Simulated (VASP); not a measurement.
# Si7Ni4 (an interface model) in VASP: further runs

The runs below take Si7Ni4 (an interface model) through single point, with PBE.

Program: VASP 6.6.1. These are calculated values, not measurements. Logs are shortened: lines on timing, memory, paths and dates and some standing lists are left out, and cuts for length are marked.

## Step 1: The cell of the first run

The cell holds layers of an interface, 44 atoms: a = 3.868 Å, b = 6.699 Å, c = 25.989 Å, α = 90.00°, β = 90.00°, γ = 90.00°.

## Step 2: Single point, PBE

The input, INCAR:

```
SYSTEM = Si7Ni4
PREC = Accurate
ENCUT = 520
EDIFF = 1E-6
ISMEAR = 0
SIGMA = 0.1
LREAL = Auto
LASPH = .True.
NELM = 60
ALGO = Normal
ISIF = 2
LWAVE = .False.
LCHARG = .False.
GGA = PE
NBANDS = 164
LUSENCCL = .False.
```

The input, KPOINTS:

```
Automatic mesh
0
Gamma
  9 5 1
  0 0 0
```

The input, POSCAR:

```
Si7Ni4
1.0
    3.8679403878      0.0000000000      0.0000000000
    0.0000000000      6.6994692723      0.0000000000
    0.0000000000      0.0000000000     25.9886701240
Si Ni
28 16
Direct
    0.0000000000      0.2840571670      0.0130896833
   -0.5000000000      0.8193538637      0.0115976191
   -0.5000000000      0.4784452395      0.0395838197
    0.0000000000      0.9569249387      0.0483242043
   -0.5000000000      0.4209536156      0.1318142114
   -1.0000000000      0.9191718463      0.1375783829
   -1.0000000000      0.5826742793      0.1649987482
   -0.5000000000      1.0886061000      0.1648646299
   -1.0000000000      0.5780107172      0.2570034455
   -1.5000000000      1.0809084978      0.2553493344
   -1.5000000000      0.7481994973      0.2870925472
   -1.0000000000      1.2413941232      0.2859625959
   -1.5000000000      0.7391767234      0.3793973280
   -2.0000000000      1.2278877790      0.3764103109
   -2.0000000000      0.9002736452      0.4129170350
   -1.5000000000      1.3981112142      0.4027076512
   -2.0000000000      0.8990677305      0.5077682140
   -2.5000000000      1.3944851520      0.4916805007
   -2.5000000000      1.0867199255      0.5337232104
   -2.0000000000      1.5421133224      0.5220635362
   -2.0000000000      1.4086324333      0.6167435921
   -2.5000000000      1.9098002269      0.6244653524
   -2.0000000000      1.1490729418      0.7203585467
   -2.5000000000      1.6448313303      0.7282123109
   -2.0000000000      1.4261999090      0.8169420813
   -2.5000000000      1.9276712769      0.8301506467
   -2.0000000000      1.1229112054      0.9211934331
   -2.5000000000      1.6188819030      0.9242518969
   -2.0000000000      1.7296771414      0.5909147803
   -2.0000000000      1.0886265530      0.5955891761
   -2.5000000000      1.5822894347      0.6429125996
   -2.5000000000      1.2170003041      0.6643289080
   -2.0000000000      1.8496563099      0.6800235851
   -2.0000000000      1.4740663281      0.7040701799
   -2.5000000000      1.9720324739      0.7416933631
   -2.5000000000      1.3329213319      0.7650515623
   -2.0000000000      1.7362898834      0.7762064032
   -2.0000000000      1.0954061008      0.8072662355
   -2.5000000000      1.5964871518      0.8346528455
   -2.5000000000      1.2385225613      0.8647240012
   -2.0000000000      1.8077899442      0.8744493381
   -2.0000000000      1.4544677467      0.9051900853
   -2.5000000000      1.9470539987      0.9281690725
   -2.5000000000      1.3059692394      0.9609907434
```

Potentials or basis: VASP PAW PBE potentials, release 64 (Si, Ni).

Run with:

```bash
$ cat potpaw_PBE.64/Si/POTCAR potpaw_PBE.64/Ni/POTCAR > POTCAR
$ mpirun -np 1 vasp_std > vasp.out
```

OUTCAR:

```text
SYSTEM = Si7Ni4
   PREC = Accurate
   ENCUT = 520
   EDIFF = 1E-6
   ISMEAR = 0
   LREAL = Auto
   LASPH = .True.
   NELM = 60
   ISIF = 2
   GGA = PE

 ion  position               nearest neighbor table
   1  0.000  0.284  0.013-  44 2.37  44 2.37   4 2.38   3 2.43   3 2.43  27 2.62  42 3.03
   2  0.500  0.819  0.012-  43 2.33   4 2.35   4 2.35   3 2.40  28 2.64
   3  0.500  0.478  0.040-  44 2.35   2 2.40   5 2.43   1 2.43   1 2.43  28 3.14
   4  0.000  0.957  0.048-   6 2.33   2 2.35   2 2.35   1 2.38
   5  0.500  0.421  0.132-   7 2.38   7 2.38   8 2.39   3 2.43
   6  0.000  0.919  0.138-   4 2.33   8 2.35   8 2.35   7 2.36
   7  0.000  0.583  0.165-   6 2.36   5 2.38   5 2.38   9 2.39
   8  0.500  0.089  0.165-   6 2.35   6 2.35  10 2.35   5 2.39
   9  0.000  0.578  0.257-  11 2.38  11 2.38  12 2.38   7 2.39
  10  0.500  0.081  0.255-  12 2.35  12 2.35   8 2.35  11 2.38
  11  0.500  0.748  0.287-  10 2.38   9 2.38   9 2.38  13 2.40
  12  0.000  0.241  0.286-  10 2.35  10 2.35  14 2.35   9 2.38
  13  0.500  0.739  0.379-  16 2.36  15 2.38  15 2.38  11 2.40
  14  0.000  0.228  0.376-  16 2.35  16 2.35  12 2.35  15 2.39
  15  0.000  0.900  0.413-  13 2.38  13 2.38  14 2.39  17 2.47
  16  0.500  0.398  0.403-  18 2.31  14 2.35  14 2.35  13 2.36
  17  0.000  0.899  0.508-  19 2.40  19 2.40  20 2.42  29 2.44  15 2.47  30 2.61
  18  0.500  0.394  0.492-  20 2.31  20 2.31  16 2.31  19 2.33
  19  0.500  0.087  0.534-  18 2.33  17 2.40  17 2.40  30 2.52  30 2.52  22 2.64
  20  0.000  0.542  0.522-  29 2.19  18 2.31  18 2.31  17 2.42  21 2.62
  21  0.000  0.409  0.617-  30 2.21  29 2.25  34 2.31  31 2.36  31 2.36  20 2.62  32 2.63  32 2.63

  22  0.500  0.910  0.624-  31 2.25  32 2.30  30 2.40  30 2.40  29 2.44  29 2.44  33 2.45  33 2.45
                            19 2.64  35 3.07
  23  0.000  0.149  0.720-  34 2.22  33 2.26  38 2.29  35 2.34  35 2.34  32 2.46  32 2.46  36 2.57
                            36 2.57  25 3.12
  24  0.500  0.645  0.728-  35 2.22  31 2.26  36 2.30  34 2.33  34 2.33  37 2.38  37 2.38  33 2.68
                            33 2.68  39 2.79
  25  0.000  0.426  0.817-  38 2.23  39 2.29  39 2.29  42 2.30  37 2.33  36 2.44  36 2.44  40 2.62
                            40 2.62  34 2.95  41 2.96  23 3.12
  26  0.500  0.928  0.830-  39 2.22  40 2.27  38 2.31  38 2.31  35 2.32  41 2.39  41 2.39  43 2.55
                            37 2.71  37 2.71
  27  0.000  0.123  0.921-  42 2.26  43 2.27  43 2.27  41 2.44  44 2.51  44 2.51  40 2.55  40 2.55
                             1 2.62  38 2.97
  28  0.500  0.619  0.924-  43 2.20  42 2.28  42 2.28  44 2.30  39 2.33   2 2.64  41 2.65  41 2.65
                            40 2.98   3 3.14
  29  0.000  0.730  0.591-  20 2.19  21 2.25  30 2.41  22 2.44  22 2.44  17 2.44  33 2.45  31 2.56
[... 7 lines left out ...]
  33  0.000  0.850  0.680-  23 2.26  22 2.45  22 2.45  29 2.45  34 2.59  37 2.61  35 2.64  35 2.64
                            24 2.68  24 2.68  30 2.72  31 2.81  31 2.81
  34  0.000  0.474  0.704-  23 2.22  21 2.31  24 2.33  24 2.33  37 2.57  33 2.59  31 2.61  31 2.61
                            36 2.67  36 2.67  32 2.79  32 2.79  25 2.95
  35  0.500  0.972  0.742-  24 2.22  26 2.32  23 2.34  23 2.34  36 2.49  32 2.60  33 2.64  33 2.64
                            37 2.65  37 2.65  38 2.71  38 2.71  22 3.07
  36  0.500  0.333  0.765-  24 2.30  25 2.44  25 2.44  35 2.49  39 2.53  23 2.57  23 2.57  40 2.67
                            34 2.67  34 2.67  32 2.73  38 2.73  38 2.73
  37  0.000  0.736  0.776-  25 2.33  24 2.38  24 2.38  38 2.54  34 2.57  41 2.60  33 2.61  39 2.63
                            39 2.63  35 2.65  35 2.65  26 2.71  26 2.71
  38  0.000  0.095  0.807-  25 2.23  23 2.29  26 2.31  26 2.31  37 2.54  41 2.60  40 2.62  40 2.62
                            35 2.71  35 2.71  36 2.73  36 2.73  27 2.97
  39  0.500  0.596  0.835-  26 2.22  25 2.29  25 2.29  28 2.33  40 2.52  36 2.53  41 2.61  41 2.61
                            37 2.63  37 2.63  24 2.79  42 2.83  42 2.83
  40  0.500  0.239  0.865-  26 2.27  39 2.52  44 2.54  27 2.55  27 2.55  43 2.56  25 2.62  25 2.62
                            38 2.62  38 2.62  42 2.63  42 2.63  36 2.67  28 2.98
  41  0.000  0.808  0.874-  26 2.39  26 2.39  27 2.44  42 2.50  43 2.56  43 2.56  37 2.60  38 2.60
                            39 2.61  39 2.61  28 2.65  28 2.65  25 2.96
  42  0.000  0.454  0.905-  27 2.26  28 2.28  28 2.28  25 2.30  41 2.50  44 2.61  44 2.61  40 2.63
                            40 2.63  39 2.83  39 2.83   1 3.03
  43  0.500  0.947  0.928-  28 2.20  27 2.27  27 2.27   2 2.33  26 2.55  44 2.55  40 2.56  41 2.56
                            41 2.56
  44  0.500  0.306  0.961-  28 2.30   3 2.35   1 2.37   1 2.37  27 2.51  27 2.51  40 2.54  43 2.55
                            42 2.61  42 2.61

  LATTYP: Found a simple orthorhombic cell.
 ALAT       =     3.8679403878
 B/A-ratio  =     1.7320508076
 C/A-ratio  =     6.7189944824

[... 32 lines left out ...]
 SYSTEM =  Si7Ni4
   PREC   = accura    normal or accurate (medium, high low for compatibility)
   ISTART =      0    job   : 0-new  1-cont  2-samecut
   ICHARG =      2    charge: 1-file 2-atom 10-const
   ISPIN  =      1    spin polarized calculation?
   LNONCOLLINEAR =      F non collinear calculations
   LSORBIT =      F    spin-orbit coupling
   LASPH  =      T    aspherical Exc in radial PAW
   ENCUT  =  520.0 eV  38.22 Ry    6.18 a.u.   7.19 12.46 48.32*2*pi/ulx,y,z
   NELM   =     60;   NELMIN=  2; NELMDL= -5     # of ELM steps
   EDIFF  = 0.1E-05   stopping-criterion for ELM
   LREAL  =      T    real-space projection
   EDIFFG = 0.1E-04   stopping-criterion for IOM
   NSW    =      0    number of steps for IOM
   IBRION =     -1    ionic relax: 0-MD 1-quasi-New 2-CG
   NFREE  =      0    steps in history (QN), initial steepest desc. (CG)
   ISIF   =      2    stress and relaxation
   ISYM   =      2    0-nonsym 1-usesym 2-fastsym
   POTIM  = 0.5000    time-step for ionic-motion
   TEBEG  =    0.0;   TEEND  =   0.0 temperature during run
   PSTRESS=    0.0 pullay stress
   NELECT =     272.0000    total number of electrons
   NUPDOWN=      -1.0000    fix difference up-down
   EMIN   =  10.00;   EMAX   =-10.00  energy-range for DOS
   EFERMI =   0.00;   METHOD = LEGACY
   ISMEAR =     0;   SIGMA  =   0.10  broadening in eV -4-tet -1-fermi 0-gaus
   EFERMI_NEDOS =   21; number of points for ismear=-14 and -15
   IALGO  =     38    algorithm
   IMIX   =      4    mixing-type and parameters
     AMIX     =   0.40;   BMIX     =  1.00
     AMIX_MAG =   1.60;   BMIX_MAG =  1.00
  volume/ion in A,a.u.               =      15.31       103.29
  Fermi-wavevector in a.u.,A,eV,Ry     =   1.210124  2.286802 19.924359  1.464399
  Thomas-Fermi vector in A             =   2.345680
   LORBIT       =      0    0 simple, 1 ext, 2 COOP (PROOUT), +10 PAW based schemes
   GGA     = PE    functional components
   LHFCALC =     F    Hartree Fock is set to
   AEXX    =    0.0000 exact exchange contribution
   IVDW    =     0    specifies the selected vdW correction
   LEPSILON=     F    determine dielectric tensor
   LRPA    =     F    only Hartree local field effects (RPA)
 non-spin polarized calculation
 Gauss-broadening in eV      SIGMA  =   0.10
  energy-cutoff  :      520.00
  volume of cell :      673.45
 maximum number of plane-waves:     18173
 NGX is ok and might be reduce to    30

 number of electron     272.0000109 magnetization

 Free energy of the ion-electron system (eV)
  ---------------------------------------------------
  ext. energy  EPLUGINS =         0.00000000
  ---------------------------------------------------
  free energy    TOTEN  =      -249.14234976 eV

  energy without entropy =     -249.07779085  energy(sigma->0) =     -249.11007030

 E-fermi :   7.7576     XC(G=0): -10.7539

 val. band max:        7.7511464446   @ k =   0.4444   0.2000   0.0000
 cond. band min:       7.7590279774   @ k =   0.0000   0.0000   0.0000
 fundamental gap:      0.0078815328
 Fermi energy:         7.7576140632

 k-point     1 :       0.0000    0.0000    0.0000
  band No.  band energies     occupation
      1      -4.4582      2.00000
      2      -4.2714      2.00000
      3      -4.1443      2.00000
      4      -3.7306      2.00000
      5      -3.5093      2.00000
      6      -2.8094      2.00000
[... 2254 lines left out ...]
    147       8.9687      0.00000
    148       9.0392      0.00000
 [bands above 148 left out]

------------------------ aborting loop because EDIFF is reached ----------------------------------------

  FORCE on cell =-STRESS in cart. coord.  units (eV):
  Direction    XX          YY          ZZ          XY          YZ          ZX
  --------------------------------------------------------------------------------------
  -------------------------------------------------------------------------------------
  Total      -12.7669971     15.7985962     -0.3092690      0.0000000      5.0776782      0.0000000
  in kB      -30.3735192     37.5858912     -0.7357711      0.0000000     12.0801277      0.0000000
  external PRESSURE =       2.1588670 kB  Pullay stress =       0.0000000 kB

 VOLUME and BASIS-vectors are now :
 -----------------------------------------------------------------------------
  energy-cutoff  :      520.00
  volume of cell :      673.45
      direct lattice vectors                 reciprocal lattice vectors
     3.867940388  0.000000000  0.000000000     0.258535525  0.000000000  0.000000000
     0.000000000  6.699469272  0.000000000     0.000000000  0.149265555  0.000000000
     0.000000000  0.000000000 25.988670124     0.000000000  0.000000000  0.038478306

 POSITION                                       TOTAL-FORCE (eV/Angst)
 -----------------------------------------------------------------------------------
      0.00000      1.90303      0.34018         0.000000      0.003253      0.007687
      1.93397      5.48924      0.30141         0.000000     -0.015195      0.004384
      1.93397      3.20533      1.02873         0.000000     -0.001821      0.011524
      0.00000      6.41089      1.25588         0.000000     -0.001915     -0.007408
      1.93397      2.82017      3.42568         0.000000      0.003409      0.002801
      0.00000      6.15796      3.57548         0.000000     -0.003135     -0.005352
[... 36 lines left out ...]
      1.93397      6.34476     24.12188         0.000000     -0.001727      0.001074
      1.93397      2.04983     24.97487         0.000000     -0.013253     -0.013697
 -----------------------------------------------------------------------------------
    total drift:                                0.000000     -0.002069     -0.012451

  FREE ENERGIE OF THE ION-ELECTRON SYSTEM (eV)
  ---------------------------------------------------
  free  energy   TOTEN  =      -249.1423497562 eV

  energy  without entropy=     -249.0777908531  energy(sigma->0) =     -249.11007030
```

Run time: 14 min. Hardware: 1 × NVIDIA H100 80GB with 1 thread of AMD EPYC 7R13 (Zen 3), shared host; peak memory 2.2 GiB.

What came out:

```
Free energy            : -249.1423 eV
Pressure               : 0.2 GPa
Largest force          : 0.032 eV/Å
Band gap on the k mesh : zero (bands 136 and 137 overlap by 0.91 eV)
```

Forces in eV/Å, atoms in the order of the input:
```
Si   0.000  0.003  0.008
Si   0.000 -0.015  0.004
Si   0.000 -0.002  0.012
Si   0.000 -0.002 -0.007
Si   0.000  0.003  0.003
Si   0.000 -0.003 -0.005
Si   0.000  0.000  0.001
Si   0.000  0.003  0.002
Si   0.000 -0.003 -0.010
Si   0.000 -0.002  0.004
Si   0.000 -0.001  0.002
Si   0.000  0.001  0.009
Si   0.000 -0.001 -0.014
Si   0.000  0.001 -0.018
Si   0.000  0.005  0.011
Si   0.000 -0.002  0.005
Si   0.000  0.012 -0.013
Si   0.000 -0.004 -0.005
Si   0.000 -0.007  0.006
Si   0.000 -0.024 -0.008
Si   0.000  0.009 -0.002
Si   0.000  0.000  0.008
Si   0.000 -0.013  0.010
Si   0.000  0.007  0.006
Si   0.000 -0.008 -0.011
Si   0.000 -0.002 -0.010
Si   0.000  0.016  0.011
Si   0.000 -0.003  0.006
Ni   0.000  0.010  0.026
Ni   0.000 -0.003 -0.013
Ni   0.000 -0.020 -0.015
Ni   0.000  0.032 -0.003
Ni   0.000 -0.025 -0.011
Ni   0.000  0.018 -0.001
Ni   0.000  0.011 -0.005
Ni   0.000 -0.009 -0.004
Ni   0.000  0.023 -0.001
Ni   0.000 -0.010  0.001
Ni   0.000  0.002  0.012
Ni   0.000  0.018  0.007
Ni   0.000 -0.011  0.003
Ni   0.000  0.009  0.014
Ni   0.000 -0.002  0.001
Ni   0.000 -0.013 -0.014
```

Stress tensor (GPa, compression positive):
```
-3.04  0.00  0.00
 0.00  3.76  1.21
 0.00  1.21 -0.07
```

Levels at points of the mesh, in eV from the Fermi level:
```
           k point  band 134  band 135  band 136  band 137  band 138  band 139
(0.00, 0.00, 0.00)      0.00      0.17      0.37      0.54      0.66      0.86
```

Spin polarisation is off, so any magnetic state and its effect on volume and gap are missing.

## Step 3: Single point, PBE

This run uses another cell than the first one, of 16.11 Å³/atom.

The input, INCAR:

```
PREC = Accurate
ENCUT = 520
EDIFF = 1E-6
ISMEAR = 0
SIGMA = 0.1
LREAL = Auto
LASPH = T
NELM = 80
ALGO = Normal
ISIF = 2
LWAVE = F
LCHARG = F
GGA = PE
NBANDS = 164
LUSENCCL = F
```

The input, KPOINTS:

```
Automatic mesh
0
Gamma
  9 5 1
```

The input, POSCAR:

```
Si7Ni4
1.0
    3.8679403878      0.0000000000      0.0000000000
    0.0000000000      6.6994692723      0.0000000000
    0.0000000000      0.0000000000     27.3517754380
Si Ni
28 16
Direct
    0.0000000000      0.3333333333      0.0182803490
   -0.5000000000      0.8333333333      0.0182803490
   -0.5000000000      0.5000000000      0.0471464834
    0.0000000000      1.0000000000      0.0471464834
   -0.5000000000      0.5000000000      0.1337448865
   -1.0000000000      1.0000000000      0.1337448865
   -1.0000000000      0.6666666667      0.1626110209
   -0.5000000000      1.1666666667      0.1626110209
   -1.0000000000      0.6666666667      0.2492094241
   -1.5000000000      1.1666666667      0.2492094241
   -1.5000000000      0.8333333333      0.2780755584
   -1.0000000000      1.3333333333      0.2780755584
   -1.5000000000      0.8333333333      0.3646739616
   -2.0000000000      1.3333333333      0.3646739616
   -2.0000000000      1.0000000000      0.3935400960
   -1.5000000000      1.5000000000      0.3935400960
   -2.0000000000      1.0000000000      0.4801384991
   -2.5000000000      1.5000000000      0.4801384991
   -2.5000000000      1.1666666667      0.5090046335
   -2.0000000000      1.6666666667      0.5090046335
   -2.0000000000      1.3550787339      0.6328687253
   -2.5000000000      1.8550787339      0.6438194138
   -2.0000000000      1.0634873583      0.7259067879
   -2.5000000000      1.5634873584      0.7368574764
   -2.0000000000      1.3550787339      0.8189448505
   -2.5000000000      1.8550787339      0.8298955390
   -2.0000000000      1.0634873583      0.9119829130
   -2.5000000000      1.5634873584      0.9229336016
   -2.0000000000      1.6666666667      0.5967503086
   -2.0000000000      1.0242085645      0.6241631156
   -2.5000000000      1.5242085645      0.6525250236
   -2.5000000000      1.1666666667      0.6799378306
   -2.0000000000      1.7518994256      0.6897883712
   -2.0000000000      1.3943575278      0.7172011782
   -2.5000000000      1.8943575278      0.7455630861
   -2.5000000000      1.2518994256      0.7729758932
   -2.0000000000      1.6666666667      0.7828264337
   -2.0000000000      1.0242085645      0.8102392407
   -2.5000000000      1.5242085645      0.8386011487
   -2.5000000000      1.1666666667      0.8660139557
   -2.0000000000      1.7518994256      0.8758644963
   -2.0000000000      1.3943575278      0.9032773033
   -2.5000000000      1.8943575278      0.9316392113
   -2.5000000000      1.2518994256      0.9590520183
```

Potentials or basis: VASP PAW PBE potentials, release 64 (Si, Ni).

Run with:

```bash
$ cat potpaw_PBE.64/Si/POTCAR potpaw_PBE.64/Ni/POTCAR > POTCAR
$ mpirun -np 1 vasp_std > vasp.out
```

Run time: 19 min. Hardware: 1 × NVIDIA H100 80GB with 1 thread of AMD EPYC 7R13 (Zen 3), shared host; peak memory 2.2 GiB.

Results (log left out):

- Free energy: -246.6139 eV
- Pressure: -1.3 GPa
- Largest force: 1.039 eV/Å
- Band gap on the k mesh: zero (bands 136 and 137 overlap by 0.81 eV)

Forces in eV/Å, atoms in the order of the input:
```
Si   0.000 -0.517 -0.758
Si   0.000  0.434 -0.944
Si   0.000  0.145 -0.437
Si   0.000 -0.163  0.136
Si   0.000 -0.149  0.183
Si   0.000  0.056  0.079
Si   0.000  0.073 -0.109
Si   0.000 -0.068  0.029
Si   0.000 -0.046  0.046
Si   0.000  0.053  0.006
Si   0.000 -0.001 -0.068
Si   0.000 -0.021  0.007
Si   0.000 -0.001  0.098
Si   0.000  0.012 -0.013
Si   0.000  0.176 -0.157
Si   0.000 -0.214 -0.097
Si   0.000 -0.076  0.458
Si   0.000  0.160  0.398
Si   0.000 -0.146 -0.209
Si   0.000 -0.132  0.909
Si   0.000  0.286 -0.475
Si   0.000 -0.221 -0.979
Si   0.000 -0.035 -0.108
Si   0.000  0.017 -0.179
Si   0.000  0.028  0.138
Si   0.000  0.040  0.179
Si   0.000 -0.123  0.738
Si   0.000  0.206  0.217
Ni   0.000  0.114  0.282
Ni   0.000  0.081  0.052
Ni   0.000 -0.263  0.280
Ni   0.000  0.329 -0.306
Ni   0.000 -0.042 -0.012
Ni   0.000 -0.061  0.010
Ni   0.000 -0.042  0.019
Ni   0.000 -0.004  0.041
Ni   0.000  0.005 -0.082
Ni   0.000  0.071 -0.044
Ni   0.000  0.089  0.021
Ni   0.000 -0.143 -0.059
Ni   0.000 -0.358  0.041
Ni   0.000  0.184  0.419
Ni   0.000 -0.331  0.149
Ni   0.000  0.602  0.100
```

Stress tensor (GPa, compression positive):
```
-3.49  0.00  0.00
 0.00  1.93  0.24
 0.00  0.24 -2.36
```

Levels at points of the mesh, in eV from the Fermi level:
```csv
k point,band 133,band 134,band 135,band 136,band 137,band 138
"(0.00, 0.00, 0.00)",-0.01,0.00,0.03,0.30,0.45,0.84
```

Spin polarisation is off, so any magnetic state and its effect on volume and gap are missing.

The gap in the log of VASP goes by the Fermi energy; the results here count the filled bands.